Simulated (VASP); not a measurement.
# Al2O3 (R3m) in VASP: further runs

Runs on Al2O3. Level: PBEsol+D3(BJ). Tasks: single point.

All numbers are computed with VASP 6.6.1; they aren't measurements. Logs are shortened: lines on timing, memory, paths and dates and some standing lists are left out, and cuts for length are marked.

## (1) The cell of the first run

Symmetry: R3m, No. 160, trigonal system. Conventional cell: a = 2.942 Å, b = 2.942 Å, c = 17.300 Å, α = 90.00°, β = 90.00°, γ = 120.00°. Al (site symmetry 3m) has 6 O at 1.93 to 1.95 Å within 2.6 Å. Al (site symmetry 3m) has 5 O at 1.70 to 1.96 Å within 2.3 Å. Within 2.3 Å of O (site symmetry 3m) lie 3 Al at 1.70 Å. Within 2.6 Å of O (site symmetry 3m) lie 4 Al at 1.92 to 1.95 Å and 6 O at 2.54 to 2.59 Å. Within 2.6 Å of O (site symmetry 3m) lie 4 Al at 1.93 to 1.96 Å and 6 O at 2.54 to 2.57 Å.

## (2) Single point, PBEsol+D3(BJ)

INCAR reads:

```
ALGO     = Normal         # electronic algorithm
EDIFF    = 1E-6           # SCF threshold, eV
ENCUT    = 600            # plane-wave cutoff, eV
GGA      = PS             # functional
GGA_COMPAT= F            
ISIF     = 2              # what is computed and relaxed
ISMEAR   = 0              # smearing method
IVDW     = 12             # dispersion correction
LASPH    = T              # aspherical terms in the spheres
LCHARG   = F              # write CHGCAR
LREAL    = F              # projectors in reciprocal space
LWAVE    = F              # write WAVECAR
NBANDS   = 20             # bands
NELM     = 120            # most SCF steps
PREC     = Accurate       # precision mode
SIGMA    = 0.05           # smearing width, eV
```

KPOINTS reads:

```
k-points
0
Gamma
  7 7 7
```

POSCAR reads:

```
Al2O3
1.0
    1.4708261400      0.8491817600      5.7667140000
   -1.4708261400      0.8491817600      5.7667140000
    0.0000000000     -1.6983645000      5.7667140000
Al O
2 3
Direct
    0.8070610000      0.8070610000      0.8070610000
    0.3067400000      0.3067400000      0.3067400000
    0.9718270000      0.9718270000      0.9718270000
    0.4178760000      0.4178760000      0.4178760000
    0.1934950000      0.1934950000      0.1934950000
```

Potentials or basis: VASP PAW PBE potentials, release 64 (Al, O).

Started as:

```
> cat potpaw_PBE.64/Al/POTCAR potpaw_PBE.64/O/POTCAR > POTCAR
> mpirun -np 1 vasp_std > vasp.out
```

OUTCAR:

```text
EDIFF = 1E-6
   ENCUT = 600
   GGA = PS
   ISIF = 2
   ISMEAR = 0
   IVDW = 12
   LASPH = T
   LREAL = F
   NELM = 120
   PREC = Accurate
 IVDW          = 12

 ion  position               nearest neighbor table
   1  0.807  0.807  0.807-   5 1.93   5 1.93   5 1.93   4 1.95   4 1.95   4 1.95   2 3.34   2 3.34
                             2 3.34   2 3.35   2 3.35   2 3.35
   2  0.307  0.307  0.307-   3 1.70   3 1.70   3 1.70   4 1.92   5 1.96   1 3.34   1 3.34   1 3.34
                             1 3.35   1 3.35   1 3.35
   3  0.972  0.972  0.972-   2 1.70   2 1.70   2 1.70
   4  0.418  0.418  0.418-   2 1.92   1 1.95   1 1.95   1 1.95
   5  0.193  0.193  0.193-   1 1.93   1 1.93   1 1.93   2 1.96

  LATTYP: Found a trigonal (rhomboedric) cell.
 ALAT       =     6.0116079008
 COS(alpha) =     0.8802786699

  Lattice vectors:

 A1 = (   1.4708261400,   0.8491817600,   5.7667140000)
 A2 = (  -1.4708261400,   0.8491817600,   5.7667140000)
 A3 = (   0.0000000000,  -1.6983645000,   5.7667140000)

Analysis of symmetry for initial positions (statically):
=====================================================================
 Subroutine PRICEL returns:
 Original cell was already a primitive cell.

 Routine SETGRP: Setting up the symmetry group for a
 trigonal (rhombohedral) supercell.

 Subroutine GETGRP returns: Found  6 space group operations
 (whereof  6 operations were pure point group operations)
 out of a pool of 12 trial point group operations.

The static configuration has the point symmetry C_3v.

Analysis of symmetry for dynamics (positions and initial velocities):
=====================================================================
 Subroutine PRICEL returns:
 Original cell was already a primitive cell.

 Routine SETGRP: Setting up the symmetry group for a
 trigonal (rhombohedral) supercell.

 Subroutine GETGRP returns: Found  6 space group operations
 (whereof  6 operations were pure point group operations)
 out of a pool of 12 trial point group operations.

The dynamic configuration has the point symmetry C_3v.

 Subroutine INISYM returns: Found  6 space group operations
 (whereof  6 operations are pure point group operations),
 and found     1 'primitive' translations

----------------------------------------------------------------------------------------

                                     Primitive cell

  volume of cell :      43.2157

  direct lattice vectors                    reciprocal lattice vectors
     1.470826140  0.849181760  5.766714000     0.339945005  0.196267290  0.057803005
    -1.470826140  0.849181760  5.766714000    -0.339945005  0.196267290  0.057803005
     0.000000000 -1.698364500  5.766714000     0.000000000 -0.392534580  0.057802972

  length of vectors
     6.011607901  6.011607901  6.011608132     0.396767744  0.396767744  0.396767665

  position of ions in fractional coordinates (direct lattice)
     0.807061000  0.807061000  0.807061000
     0.306740000  0.306740000  0.306740000
     0.971827000  0.971827000  0.971827000
     0.417876000  0.417876000  0.417876000
     0.193495000  0.193495000  0.193495000

  ion indices of the primitive-cell ions
   primitive index   ion index
                 1           1
                 2           2
                 3           3
                 4           4
                 5           5

----------------------------------------------------------------------------------------

 KPOINTS: k-points

Automatic generation of k-mesh.
 Grid dimensions read from file:
 generate k-points for:    7    7    7

 Generating k-lattice:

  Cartesian coordinates                     Fractional coordinates (reciprocal lattice)
     0.048563572  0.028038184  0.008257572     0.142857143  0.000000000  0.000000000
    -0.048563572  0.028038184  0.008257572     0.000000000  0.142857143  0.000000000
     0.000000000 -0.056076369  0.008257567     0.000000000  0.000000000  0.142857143

  Length of vectors
     0.056681106  0.056681106  0.056681095

  Shift w.r.t. Gamma in fractional coordinates (k-lattice)
     0.000000000  0.000000000  0.000000000

 Subroutine IBZKPT returns following result:
 ===========================================

 Found     44 irreducible k-points:

 Following reciprocal coordinates:
            Coordinates               Weight
  0.000000  0.000000  0.000000      1.000000
  0.142857  0.000000  0.000000      6.000000
  0.285714  0.000000 -0.000000      6.000000
  0.428571  0.000000  0.000000      6.000000
  0.142857  0.142857  0.000000      6.000000
  0.285714  0.142857 -0.000000     12.000000
[... 16 lines left out ...]
  0.285714  0.285714  0.142857      6.000000
  0.428571  0.285714  0.142857     12.000000
 [... further k-points ...]
   k-points           NKPTS =     44   k-points in BZ     NKDIM =     44   number of bands    NBANDS=     20
   number of dos      NEDOS =    301   number of ions     NIONS =      5
   total plane-waves  NPLWV = 110592
   dimension x,y,z NGX =    48 NGY =   48 NGZ =   48
   dimension x,y,z NGXF=    96 NGYF=   96 NGZF=   96
   ions per type =               2   3
   NGX,Y,Z   is equivalent  to a cutoff of  13.27, 13.27, 13.27 a.u.
   NGXF,Y,Z  is equivalent  to a cutoff of  26.55, 26.55, 26.55 a.u.
 SYSTEM =  unknown system
   PREC   = accura    normal or accurate (medium, high low for compatibility)
   ISTART =      0    job   : 0-new  1-cont  2-samecut
   ICHARG =      2    charge: 1-file 2-atom 10-const
   ISPIN  =      1    spin polarized calculation?
   LNONCOLLINEAR =      F non collinear calculations
   LSORBIT =      F    spin-orbit coupling
   LASPH  =      T    aspherical Exc in radial PAW
   ENCUT  =  600.0 eV  44.10 Ry    6.64 a.u.  12.01 12.01 12.01*2*pi/ulx,y,z
   NELM   =    120;   NELMIN=  2; NELMDL= -5     # of ELM steps
   EDIFF  = 0.1E-05   stopping-criterion for ELM
   LREAL  =      F    real-space projection
   EDIFFG = 0.1E-04   stopping-criterion for IOM
   NSW    =      0    number of steps for IOM
   IBRION =     -1    ionic relax: 0-MD 1-quasi-New 2-CG
   NFREE  =      0    steps in history (QN), initial steepest desc. (CG)
   ISIF   =      2    stress and relaxation
   ISYM   =      2    0-nonsym 1-usesym 2-fastsym
   POTIM  = 0.5000    time-step for ionic-motion
   TEBEG  =    0.0;   TEEND  =   0.0 temperature during run
   PSTRESS=    0.0 pullay stress
   NELECT =      24.0000    total number of electrons
   NUPDOWN=      -1.0000    fix difference up-down
   EMIN   =  10.00;   EMAX   =-10.00  energy-range for DOS
   EFERMI =   0.00;   METHOD = LEGACY
   ISMEAR =     0;   SIGMA  =   0.05  broadening in eV -4-tet -1-fermi 0-gaus
   EFERMI_NEDOS =   21; number of points for ismear=-14 and -15
   IALGO  =     38    algorithm
   IMIX   =      4    mixing-type and parameters
     AMIX     =   0.40;   BMIX     =  1.00
     AMIX_MAG =   1.60;   BMIX_MAG =  1.00
  volume/ion in A,a.u.               =       8.64        58.33
  Fermi-wavevector in a.u.,A,eV,Ry     =   1.345647  2.542905 24.636983  1.810767
  Thomas-Fermi vector in A             =   2.473543
   LORBIT       =      0    0 simple, 1 ext, 2 COOP (PROOUT), +10 PAW based schemes
   GGA     = PS    functional components
   LHFCALC =     F    Hartree Fock is set to
   AEXX    =    0.0000 exact exchange contribution
   IVDW    =    12    specifies the selected vdW correction
   LEPSILON=     F    determine dielectric tensor
   LRPA    =     F    only Hartree local field effects (RPA)
 non-spin polarized calculation
 Gauss-broadening in eV      SIGMA  =   0.05
  energy-cutoff  :      600.00
  volume of cell :       43.22
 maximum number of plane-waves:      1456
   NGX = 23   NGY = 23   NGZ = 23

 number of electron      24.0000000 magnetization

 Free energy of the ion-electron system (eV)
  ---------------------------------------------------
  ext. energy  EPLUGINS =         0.00000000
  ---------------------------------------------------
  free energy    TOTEN  =       -38.67343147 eV

  energy without entropy =      -38.67343147  energy(sigma->0) =      -38.67343147

 E-fermi :   6.9126     XC(G=0): -11.8085

 val. band max:        6.6665606737   @ k =   0.0000   0.0000   0.0000
 cond. band min:      11.2858418864   @ k =   0.0000   0.0000   0.0000
 fundamental gap:      4.6192812127
 Fermi energy:         6.9125515231

 k-point     1 :       0.0000    0.0000    0.0000
  band No.  band energies     occupation
      1     -13.5109      2.00000
      2     -11.6358      2.00000
      3     -10.3354      2.00000
      4       1.4661      2.00000
      5       1.8812      2.00000
      6       2.5320      2.00000
[... 12 lines left out ...]
     19      21.1291      0.00000
     20      21.1291      0.00000

 k-point     2 :       0.1429    0.0000    0.0000
  band No.  band energies     occupation
      1     -13.2879      2.00000
      2     -11.4973      2.00000
      3     -10.2378      2.00000
      4       0.9157      2.00000
      5       1.7254      2.00000
      6       2.4117      2.00000
[... 12 lines left out ...]
     19      20.6276      0.00000
     20      21.7047      0.00000

 k-point     3 :       0.2857    0.0000   -0.0000
  band No.  band energies     occupation
      1     -12.7216      2.00000
      2     -11.1404      2.00000
      3     -10.0696      2.00000
      4      -0.1794      2.00000
      5       1.1825      2.00000
      6       2.1589      2.00000
[... 12 lines left out ...]
     19      20.9010      0.00000
     20      21.7734      0.00000

 k-point     4 :       0.4286    0.0000    0.0000
  band No.  band energies     occupation
      1     -12.1735      2.00000
      2     -10.7368      2.00000
      3     -10.0816      2.00000
      4      -1.0288      2.00000
      5       0.7241      2.00000
      6       1.3603      2.00000
[... 429 lines left out ...]
 k-point    23 :       0.2857    0.2857    0.1429
  band No.  band energies     occupation
      1     -13.2082      2.00000
      2     -11.7502      2.00000
      3     -10.0384      2.00000
      4       0.6980      2.00000
      5       1.6961      2.00000
      6       2.3941      2.00000
[... 12 lines left out ...]
     19      20.9044      0.00000
     20      21.6879      0.00000

 k-point    24 :       0.4286    0.2857    0.1429
  band No.  band energies     occupation
      1     -12.8118      2.00000
      2     -11.4774      2.00000
      3      -9.9442      2.00000
      4       0.4205      2.00000
      5       1.2174      2.00000
      6       1.9719      2.00000
[... 12 lines left out ...]
     19      20.9670      0.00000
     20      21.2781      0.00000

 [... further k-points ...]

------------------------ aborting loop because EDIFF is reached ----------------------------------------

 Edisp (eV)   -0.95596

 E8    (eV) :    -0.5763

  FORCE on cell =-STRESS in cart. coord.  units (eV):
  Direction    XX          YY          ZZ          XY          YZ          ZX
  --------------------------------------------------------------------------------------
  -------------------------------------------------------------------------------------
  Total       3.79788     3.79788     0.51475     0.00000    -0.00000     0.00000
  in kB     140.80228   140.80235    19.08397     0.00000    -0.00000     0.00000
  external pressure =      100.23 kB  Pullay stress =        0.00 kB

 VOLUME and BASIS-vectors are now :
 -----------------------------------------------------------------------------
  energy-cutoff  :      600.00
  volume of cell :       43.22
      direct lattice vectors                 reciprocal lattice vectors
     1.470826140  0.849181760  5.766714000     0.339945005  0.196267290  0.057803005
    -1.470826140  0.849181760  5.766714000    -0.339945005  0.196267290  0.057803005
     0.000000000 -1.698364500  5.766714000     0.000000000 -0.392534580  0.057802972

 POSITION                                       TOTAL-FORCE (eV/Angst)
 -----------------------------------------------------------------------------------
      0.00000     -0.00000     13.96227         0.000000      0.000000     -0.105524
      0.00000     -0.00000      5.30665         0.000000     -0.000000      0.049183
      0.00000     -0.00000     16.81275         0.000000      0.000000     -0.018607
      0.00000     -0.00000      7.22931         0.000000      0.000000     -0.207044
      0.00000     -0.00000      3.34749         0.000000     -0.000000      0.281992
 -----------------------------------------------------------------------------------
    total drift:                               -0.000000      0.000031      0.000078

  FREE ENERGIE OF THE ION-ELECTRON SYSTEM (eV)
  ---------------------------------------------------
  free  energy   TOTEN  =       -39.6293875762 eV

  energy  without entropy=      -39.6293875762  energy(sigma->0) =      -39.62938758
```

Wall time 4 min (1 thread of AMD EPYC 7R43 (Zen 3), shared host); peak memory 0.26 GiB.

What came out:

```yaml
Free_energy: -39.6294 eV
Pressure: 10.0 GPa
Largest_force: 0.282 eV/Å
Band_gap_on_the_k_mesh: 4.62 eV
Dispersion_energy_per_atom: -0.191 eV
```

Forces on the atoms (eV/Å):
```
Al   0.000  0.000 -0.106
Al   0.000  0.000  0.049
O    0.000  0.000 -0.019
O    0.000  0.000 -0.207
O    0.000  0.000  0.282
```

Levels at points of the mesh, in eV from the valence-band top:
```csv
k point,band 9,band 10,band 11,band 12,band 13,band 14,band 15,band 16
"(0.00, 0.00, 0.00)",-1.90,-0.96,-0.96,0.00,4.62,7.91,8.14,12.87
```

Caveat: the cell stands under pressure; the PAW data sets were made with another functional, which shifts forces and pressure a little; an odd mesh through Γ misses points on the zone boundary, where band edges can lie.

## (3) Single point, PBEsol+D3(BJ)

This run uses another cell than the first one, of 8.76 Å³/atom.

INCAR reads:

```
PREC = Accurate
ENCUT = 600
EDIFF = 1E-6
ISMEAR = 0
SIGMA = 0.05
LREAL = False
LASPH = True
NELM = 120
ALGO = Normal
ISIF = 2
LWAVE = False
LCHARG = True
GGA = PS
IVDW = 12
LELF = True
LVHAR = True
NBANDS = 20
GGA_COMPAT = False
```

KPOINTS reads:

```
regular mesh
0
Gamma
  7 7 7
```

Edit POSCAR of step 2 so:

```diff
@@ -2,5 +2,5 @@
 1.0
-    1.4708261400      0.8491817600      5.7667140000
-   -1.4708261400      0.8491817600      5.7667140000
-    0.0000000000     -1.6983645000      5.7667140000
+    1.4808317600      0.8549585067      5.7667140000
+   -1.4808317600      0.8549585067      5.7667140000
+    0.0000000000     -1.7099180000      5.7667140000
 Al O
```

Potentials or basis: VASP PAW PBE potentials, release 64 (Al, O).

Started as:

```
> cat potpaw_PBE.64/Al/POTCAR potpaw_PBE.64/O/POTCAR > POTCAR
> mpirun -np 1 vasp_std > vasp.out
```

Run time: 3.5 min. Hardware: 1 thread of AMD EPYC 7R43 (Zen 3), shared host; peak memory 0.29 GiB.

The run converged. Its results:

- Free energy: -39.6737 eV
- Pressure: 6.2 GPa
- Largest force: 0.202 eV/Å
- Band gap on the k mesh: 4.47 eV
- Dispersion energy per atom: -0.189 eV

Forces on the atoms (eV/Å):
```
Al   0.000  0.000 -0.077
Al   0.000  0.000  0.032
O    0.000  0.000 -0.015
O    0.000  0.000 -0.142
O    0.000  0.000  0.202
```

Stress tensor (GPa, compression positive):
```
8.98 0.00 0.00
0.00 8.98 0.00
0.00 0.00 0.52
```

Levels at points of the mesh, in eV from the valence-band top:
| k point | band 8 | band 9 | band 10 | band 11 | band 12 | band 13 | band 14 | band 15 | band 16 | band 17 |
| --- | --- | --- | --- | --- | --- | --- | --- | --- | --- | --- |
| (0.00, 0.00, 0.00) | -1.91 | -1.91 | -0.99 | -0.99 | 0.00 | 4.47 | 7.79 | 8.01 | 12.71 | 12.71 |

Caveat: the cell stands under pressure; the PAW data sets were made with another functional, which shifts forces and pressure a little; an odd mesh through Γ misses points on the zone boundary, where band edges can lie.

(Continued in part 2 of 2.)
